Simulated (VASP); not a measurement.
System: AlC3H9, in a box.

```xyz
13
Lattice="15.2820 0.0000 0.0000 0.0000 15.7820 0.0000 0.0000 0.0000 16.2820" Properties=species:S:1:pos:R:3 pbc="T T T"
Al    7.6869    7.9580    8.1334
C     8.4187    6.6257    9.3810
C     6.0908    8.9812    8.6564
C     8.5071    8.2573    6.3715
H     9.2833    6.0821    8.9764
H     8.7343    7.0963   10.3259
H     7.6554    5.8802    9.6565
H     5.9365    9.8805    8.0442
H     5.1870    8.3590    8.5443
H     6.1199    9.2884    9.7124
H     7.8192    7.9524    5.5654
H     9.4446    7.7029    6.2271
H     8.7166    9.3247    6.1992
```

Base run:

* Program: VASP 6.6.1
* Functional: RPBE
* Potentials or basis: VASP PAW PBE potentials, release 64 (Al, C, H)
* Cutoff: 520 eV
* k mesh: 1 × 1 × 1
* Occupations: gaussian, width 0.005 eV
* Spin: no spin polarisation

Its results: gap between the frontier levels 5.11 eV; largest force 0.086 eV/Å.

Q: The run is repeated on the same cell with these changes: functional from RPBE to PBEsol. What comes out?

A: Gap between the frontier levels 5.05 eV; largest force 0.202 eV/Å.

Caveats: the PAW data sets were made with another functional, which shifts forces and pressure a little.

Wall time of the runs with 13 atoms in the input: PBEsol single point, 4.2 min; RPBE single point, 10 min. They ran on one MPI rank of Intel Xeon 8481C. Launch command: `mpirun -np 1 vasp_gam > vasp.out`. This isn't a like-for-like benchmark. The hosts were shared, so the times are rough.
